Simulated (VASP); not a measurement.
# Si in VASP: a series of runs

The runs below take Si through relaxation of the atoms, single point, with PBEsol.

All numbers are computed with VASP 6.6.1; they aren't measurements. Logs are shortened: lines on timing, memory, paths and dates and some standing lists are left out, and cuts for length are marked.

## Step 1: The cell of the first run

The cell holds a slab with vacuum, 8 atoms: a = 3.842 Å, b = 5.433 Å, c = 22.763 Å, α = 90.00°, β = 90.00°, γ = 90.00°.

## Step 2: Relaxation of the atoms, PBEsol

Contents of INCAR:

```
SYSTEM = Si
ALGO = Normal
DIPOL = 0.5 0.5 0.500
EDIFF = 1E-6
EDIFFG = -0.03
ENCUT = 520
GGA = PS
IBRION = 2
IDIPOL = 3
ISIF = 2
ISMEAR = 0
KPAR = 4
LASPH = .TRUE.
LCHARG = .FALSE.
LDIPOL = .TRUE.
LREAL = .FALSE.
LWAVE = .FALSE.
NELM = 100
NSW = 90
PREC = Accurate
SIGMA = 0.05
```

Contents of KPOINTS:

```
k-points
0
G
  8 6 1
  0 0 0
```

Contents of POSCAR:

```
Si
1.0
    3.8417168286      0.0000000000      0.0000000000
    0.0000000000      5.4330080418      0.0000000000
    0.0000000000      0.0000000000     22.7625752429
Si
8
Selective dynamics
Direct
    0.5000000000      0.0000000000      0.3734199628  F F F
    0.0000000000      0.2500000000      0.3734199628  F F F
    0.0000000000      0.5000000000      0.4578066543  F F F
    0.5000000000      0.7500000000      0.4578066543  F F F
    0.5000000000      0.0000000000      0.5421933457  T T T
    0.0000000000      0.2500000000      0.5421933457  T T T
    0.0000000000      0.5000000000      0.6265800372  T T T
    0.5000000000      0.7500000000      0.6265800372  T T T
```

Potentials or basis: VASP PAW PBE potentials, release 64 (Si).

Run with:

```console
$ cat potpaw_PBE.64/Si/POTCAR > POTCAR
$ mpirun -np 4 vasp_std > vasp.out
```

OUTCAR:

```text
SYSTEM = Si
   EDIFF = 1E-6
   EDIFFG = -0.03
   ENCUT = 520
   GGA = PS
   IBRION = 2
   ISIF = 2
   ISMEAR = 0
   LASPH = .TRUE.
   LREAL = .FALSE.
   NELM = 100
   NSW = 90
   PREC = Accurate

 ion  position               nearest neighbor table
   1  0.500  0.000  0.373-   2 2.35   2 2.35   4 2.35
   2  0.000  0.250  0.373-   1 2.35   1 2.35   3 2.35
   3  0.000  0.500  0.458-   6 2.35   4 2.35   4 2.35   2 2.35
   4  0.500  0.750  0.458-   5 2.35   3 2.35   3 2.35   1 2.35
   5  0.500  0.000  0.542-   4 2.35   6 2.35   6 2.35   8 2.35
   6  0.000  0.250  0.542-   3 2.35   5 2.35   5 2.35   7 2.35
   7  0.000  0.500  0.627-   8 2.35   8 2.35   6 2.35
   8  0.500  0.750  0.627-   7 2.35   7 2.35   5 2.35

  LATTYP: Found a simple orthorhombic cell.
 ALAT       =     3.8417168286
 B/A-ratio  =     1.4142135624
 C/A-ratio  =     5.9251049097

  Lattice vectors:

 A1 = (   3.8417168286,   0.0000000000,   0.0000000000)
 A2 = (   0.0000000000,   5.4330080418,   0.0000000000)
 A3 = (   0.0000000000,   0.0000000000,  22.7625752429)

Analysis of symmetry for initial positions (statically):
=====================================================================
 Subroutine PRICEL returns:
 Original cell was already a primitive cell.

 Routine SETGRP: Setting up the symmetry group for a
 simple orthorhombic supercell.

 Subroutine GETGRP returns: Found  8 space group operations
 (whereof  2 operations were pure point group operations)
 out of a pool of  8 trial point group operations.

The static configuration has the point symmetry C_1h.
 The point group associated with its full space group is D_2h.

Analysis of symmetry for dynamics (positions and initial velocities):
=====================================================================
 Subroutine PRICEL returns:
 Original cell was already a primitive cell.

 Routine SETGRP: Setting up the symmetry group for a
 simple orthorhombic supercell.

 Subroutine GETGRP returns: Found  8 space group operations
 (whereof  2 operations were pure point group operations)
 out of a pool of  8 trial point group operations.

The dynamic configuration has the point symmetry C_1h.
 The point group associated with its full space group is D_2h.

Analysis of constrained symmetry for selective dynamics:
=====================================================================
 Subroutine PRICEL returns:
 Original cell was already a primitive cell.

[... 146 lines left out ...]
 conjugate gradient relaxation of ions
 non-spin polarized calculation
 Gauss-broadening in eV      SIGMA  =   0.05
  energy-cutoff  :      520.00
  volume of cell :      475.10
 maximum number of plane-waves:     12844
 NGX is ok and might be reduce to    30

--------------------------------------- Ionic step        1  -------------------------------------------

 number of electron      31.9999999 magnetization

 Free energy of the ion-electron system (eV)
  ---------------------------------------------------
  ext. energy  EPLUGINS =         0.00000000
  ---------------------------------------------------
  free energy    TOTEN  =       -41.14598556 eV

  energy without entropy =      -41.13666148  energy(sigma->0) =      -41.14132352

------------------------ aborting loop because EDIFF is reached ----------------------------------------

 vacuum level on the upper side and lower side of the slab       (xc-potential included)        -0.138        -0.136

  FORCE on cell =-STRESS in cart. coord.  units (eV):
  Direction    XX          YY          ZZ          XY          YZ          ZX
  --------------------------------------------------------------------------------------
  -------------------------------------------------------------------------------------
  Total       -1.4678173     -2.6700878     -1.2713526      0.0000000      0.0000000      0.0000000
  in kB       -4.9498893     -9.0042809     -4.2873555      0.0000000      0.0000000      0.0000000
  external PRESSURE =      -6.0805085 kB  Pullay stress =       0.0000000 kB
[... 107 lines left out ...]
  FREE ENERGIE OF THE ION-ELECTRON SYSTEM (eV)
  ---------------------------------------------------
  free  energy   TOTEN  =       -41.1827185691 eV

  energy  without entropy=      -41.1760422506  energy(sigma->0) =      -41.17938041

 dipolmoment           0.000000      0.000000      0.000560 electrons x Angstroem

[... ionic steps 4 to 10 ...]

--------------------------------------- Ionic step       11  -------------------------------------------

 number of electron      31.9999999 magnetization

------------------------ aborting loop because EDIFF is reached ----------------------------------------
[... 79 lines left out ...]
--------------------------------------- Ionic step       13  -------------------------------------------

 number of electron      31.9999999 magnetization

 dipolmoment           0.000000      0.000000     -0.011129 electrons x Angstroem

 Free energy of the ion-electron system (eV)
  ---------------------------------------------------
  ext. energy  EPLUGINS =         0.00000000
  ---------------------------------------------------
  free energy    TOTEN  =       -41.19893298 eV

  energy without entropy =      -41.19230055  energy(sigma->0) =      -41.19561676

 E-fermi :  -1.2538     XC(G=0):  -3.9187

 val. band max:       -1.2621260238   @ k =   0.0000   0.3333   0.0000
 cond. band min:      -1.2474430003   @ k =   0.2500   0.5000   0.0000
 fundamental gap:      0.0146830235
 Fermi energy:        -1.2537835982

 k-point     1 :       0.0000    0.0000    0.0000
  band No.  band energies     occupation
      1     -12.9125      2.00000
      2     -11.6888      2.00000
      3     -10.1534      2.00000
      4      -9.2951      2.00000
      5      -8.6495      2.00000
      6      -7.1375      2.00000
[... 469 lines left out ...]
     20       1.6585      0.00000
     21       2.3360      0.00000

------------------------ aborting loop because EDIFF is reached ----------------------------------------

 vacuum level on the upper side and lower side of the slab       (xc-potential included)        -0.053         0.040

  FORCE on cell =-STRESS in cart. coord.  units (eV):
  Direction    XX          YY          ZZ          XY          YZ          ZX
  --------------------------------------------------------------------------------------
  -------------------------------------------------------------------------------------
  Total        0.1876773     -0.2409301     -0.7968681      0.0000000      0.0000000      0.0000000
  in kB        0.6329001     -0.8124836     -2.6872616      0.0000000      0.0000000      0.0000000
  external PRESSURE =      -0.9556150 kB  Pullay stress =       0.0000000 kB
[... 23 lines left out ...]
  FREE ENERGIE OF THE ION-ELECTRON SYSTEM (eV)
  ---------------------------------------------------
  free  energy   TOTEN  =       -41.1989329774 eV

  energy  without entropy=      -41.1923005510  energy(sigma->0) =      -41.19561676

 reached required accuracy - stopping structural energy minimisation

 vacuum level on the upper side and lower side of the slab         3.504         3.598
```

CONTCAR:

```text
Si
   1.00000000000000
     3.8417168286000001    0.0000000000000000    0.0000000000000000
     0.0000000000000000    5.4330080418000000    0.0000000000000000
     0.0000000000000000    0.0000000000000000   22.7625752428999988
  Si
     8
Selective dynamics
Direct
     0.5000000000000000    0.0000000000000000    0.3734199627999999   F   F   F
     0.0000000000000000    0.2500000000000000    0.3734199627999999   F   F   F
     0.0000000000000000    0.5000000000000000    0.4578066543000006   F   F   F
     0.5000000000000000    0.7500000000000000    0.4578066543000006   F   F   F
     0.5000000000000000    0.0044427748797158    0.5424066334943503   T   T   T
     0.0000000000000000    0.2455572251202842    0.5424066334943503   T   T   T
     0.0000000000000000    0.5099840281394259    0.6214972653035119   T   T   T
     0.5000000000000000    0.7400159718605741    0.6214972653035119   T   T   T

  0.00000000E+00  0.00000000E+00  0.00000000E+00
  0.00000000E+00  0.00000000E+00  0.00000000E+00
  0.00000000E+00  0.00000000E+00  0.00000000E+00
  0.00000000E+00  0.00000000E+00  0.00000000E+00
  0.00000000E+00  0.00000000E+00  0.00000000E+00
  0.00000000E+00  0.00000000E+00  0.00000000E+00
  0.00000000E+00  0.00000000E+00  0.00000000E+00
  0.00000000E+00  0.00000000E+00  0.00000000E+00
```

Run time: 4.7 min. Hardware: 4 MPI ranks of Intel Xeon 6975P-C (Granite Rapids), shared host; peak memory 0.61 GiB.

What came out:

| Property | Result |
| --- | --- |
| Free energy | -41.1989 eV |
| Energy gained by relaxing | 6.6 meV/atom |
| Ionic steps | 13 |
| Band gap on the k mesh | zero (bands 16 and 17 overlap by 0.29 eV) |

The path:
| step | energy change (eV) | largest force on free atoms (eV/Å) | pressure (GPa) |
| --- | --- | --- | --- |
| 1 | 0.0000 | 0.4671 | -0.61 |
| 2 | -0.0240 | 0.2908 | -0.54 |
| 3 | -0.0367 | 0.2609 | -0.44 |
| 4 | -0.0434 | 0.0822 | -0.38 |
| 5 | -0.0435 | 0.0951 | -0.37 |
| 6 | -0.0451 | 0.0801 | -0.35 |
| 7 | -0.0480 | 0.1219 | -0.27 |
| 8 | -0.0495 | 0.0896 | -0.25 |
| 9 | -0.0518 | 0.0565 | -0.18 |
| 10 | -0.0520 | 0.0765 | -0.16 |
| 11 | -0.0526 | 0.0484 | -0.13 |
| 12 | -0.0528 | 0.0557 | -0.10 |
| 13 | -0.0529 | 0.0175 | -0.10 |

Final structure:
```
CELL_PARAMETERS angstrom
3.84172 0.00000 0.00000
0.00000 5.43301 0.00000
0.00000 0.00000 22.76258
ATOMIC_POSITIONS crystal
Si 0.50000 0.00000 0.37342
Si 0.00000 0.25000 0.37342
Si 0.00000 0.50000 0.45781
Si 0.50000 0.75000 0.45781
Si 0.50000 0.00444 0.54241
Si 0.00000 0.24556 0.54241
Si 0.00000 0.50998 0.62150
Si 0.50000 0.74002 0.62150
```

Caveat: the PAW data sets were made with another functional, which shifts forces and pressure a little.

## Step 3: Single point, PBEsol

Contents of INCAR:

```
SYSTEM = Si
  PREC = Accurate
  ENCUT = 400
  EDIFF = 1E-6
  ISMEAR = 0
  SIGMA = 0.05
  LREAL = .False.
  LASPH = .True.
  NELM = 120
  ALGO = Normal
  ISIF = 2
  LWAVE = .False.
  LCHARG = .True.
  LDIPOL = .True.
  IDIPOL = 3
  DIPOL = 0.5 0.5 0.500
  GGA = PS
  LELF = .True.
  LVHAR = .True.
  LVACPOTAV = .True.
  NBANDS = 36
  GGA_COMPAT = .False.
  NELMDL = -8
```

Contents of KPOINTS:

```
Automatic mesh
0
Gamma
  13 10 1
  0 0 0
```

Contents of POSCAR:

```
Si
1.0
    3.8417168285      0.0000000000      0.0000000000
    0.0000000000      5.4330080417      0.0000000000
    0.0000000000      0.0000000000     24.6042920713
Si
12
Direct
    0.5000000000      0.0000000000      0.3048248646
    0.0000000000      0.2500000000      0.3048248646
    0.0000000000      0.5000000000      0.3828949188
    0.5000000000      0.7500000000      0.3828949188
    0.5000000000      0.0000000000      0.4609649729
    0.0000000000      0.2500000000      0.4609649729
    0.0000000000      0.5000000000      0.5390350271
    0.5000000000      0.7500000000      0.5390350271
    0.5000000000      0.0000000000      0.6171050812
    0.0000000000      0.2500000000      0.6171050812
    0.0000000000      0.5000000000      0.6951751354
    0.5000000000      0.7500000000      0.6951751354
```

Potentials or basis: VASP PAW PBE potentials, release 64 (Si).

Run with:

```console
$ cat potpaw_PBE.64/Si/POTCAR > POTCAR
$ mpirun -np 1 vasp_std > vasp.out
```

OUTCAR:

```text
SYSTEM = Si
   PREC = Accurate
   ENCUT = 400
   EDIFF = 1E-6
   ISMEAR = 0
   LREAL = .False.
   LASPH = .True.
   NELM = 120
   ISIF = 2
   GGA = PS
   NELMDL = -8

 ion  position               nearest neighbor table
   1  0.500  0.000  0.305-   2 2.35   2 2.35   4 2.35
   2  0.000  0.250  0.305-   1 2.35   1 2.35   3 2.35
   3  0.000  0.500  0.383-   6 2.35   4 2.35   4 2.35   2 2.35
   4  0.500  0.750  0.383-   5 2.35   3 2.35   3 2.35   1 2.35
   5  0.500  0.000  0.461-   4 2.35   6 2.35   6 2.35   8 2.35
[... 1175 lines left out ...]
 VOLUME and BASIS-vectors are now :
 -----------------------------------------------------------------------------
  energy-cutoff  :      400.00
  volume of cell :      513.54
      direct lattice vectors                 reciprocal lattice vectors
     3.841716829  0.000000000  0.000000000     0.260300289  0.000000000  0.000000000
     0.000000000  5.433008042  0.000000000     0.000000000  0.184060099  0.000000000
     0.000000000  0.000000000 24.604292071     0.000000000  0.000000000  0.040643315

 POSITION                                       TOTAL-FORCE (eV/Angst)
 -----------------------------------------------------------------------------------
      1.92086      0.00000      7.50000         0.000000      0.496920      0.230523
      0.00000      1.35825      7.50000         0.000000     -0.496920      0.230523
      0.00000      2.71650      9.42086        -0.000000      0.100552     -0.263135
      1.92086      4.07476      9.42086        -0.000000     -0.100552     -0.263135
      1.92086      0.00000     11.34172        -0.000000      0.133883     -0.008177
      0.00000      1.35825     11.34172        -0.000000     -0.133883     -0.008177
      0.00000      2.71650     13.26258         0.000000      0.133883      0.008177
      1.92086      4.07476     13.26258        -0.000000     -0.133883      0.008177
      1.92086      0.00000     15.18343        -0.000000      0.100552      0.263135
      0.00000      1.35825     15.18343        -0.000000     -0.100552      0.263135
      0.00000      2.71650     17.10429         0.000000      0.496920     -0.230523
      1.92086      4.07476     17.10429        -0.000000     -0.496920     -0.230523
 -----------------------------------------------------------------------------------
    total drift:                               -0.000000     -0.000000     -0.000000

  FREE ENERGIE OF THE ION-ELECTRON SYSTEM (eV)
  ---------------------------------------------------
  free  energy   TOTEN  =       -63.9100981363 eV

  energy  without entropy=      -63.8977651663  energy(sigma->0) =      -63.90393165

 vacuum level on the upper side and lower side of the slab         5.007         5.007
```

OSZICAR:

```text
N       E                     dE             d eps       ncg     rms          rms(c)
DAV:   1     0.172634136071E+03    0.17263E+03   -0.13846E+04  3024   0.811E+02
DAV:   2    -0.486731720788E+02   -0.22131E+03   -0.21017E+03  4176   0.159E+02
DAV:   3    -0.648532774313E+02   -0.16180E+02   -0.15736E+02  3564   0.422E+01
[... 17 lines left out ...]
DAV:  21    -0.639100437778E+02   -0.45612E-04   -0.20402E-06  2716   0.313E-03    0.130E-03
DAV:  22    -0.639100798661E+02   -0.36088E-04   -0.20132E-06  2892   0.238E-03    0.560E-04
DAV:  23    -0.639100956354E+02   -0.15769E-04   -0.12373E-06  2856   0.162E-03    0.369E-04
DAV:  24    -0.639100977971E+02   -0.21617E-05   -0.89883E-08  2420   0.615E-04    0.863E-05
DAV:  25    -0.639100981363E+02   -0.33929E-06   -0.32632E-08  1876   0.349E-04
   1 F= -.63910098E+02 E0= -.63903932E+02  d E =-.123330E-01
```

It took 14 min on 1 thread of Oxide Virtual Turin-like, shared host; peak memory 0.58 GiB.

Results:

* Free energy: -63.9101 eV
* Largest force: 0.548 eV/Å
* Band gap on the k mesh: zero (bands 24 and 25 overlap by 0.46 eV)

Forces on the atoms (eV/Å):
```
Si   0.000  0.497  0.231
Si   0.000 -0.497  0.231
Si   0.000  0.101 -0.263
Si   0.000 -0.101 -0.263
Si   0.000  0.134 -0.008
Si   0.000 -0.134 -0.008
Si   0.000  0.134  0.008
Si   0.000 -0.134  0.008
Si   0.000  0.101  0.263
Si   0.000 -0.101  0.263
Si   0.000  0.497 -0.231
Si   0.000 -0.497 -0.231
```

Levels at points of the mesh, in eV from the Fermi level:
| k point | band 21 | band 22 | band 23 | band 24 | band 25 | band 26 | band 27 | band 28 |
| --- | --- | --- | --- | --- | --- | --- | --- | --- |
| (0.00, 0.00, 0.00) | -0.43 | -0.29 | -0.09 | 0.26 | 0.31 | 0.76 | 1.28 | 1.38 |
| (0.00, 0.50, 0.00) | -1.05 | -1.05 | -0.13 | -0.13 | -0.03 | -0.03 | 1.87 | 1.87 |

Caveat: the PAW data sets were made with another functional, which shifts forces and pressure a little.
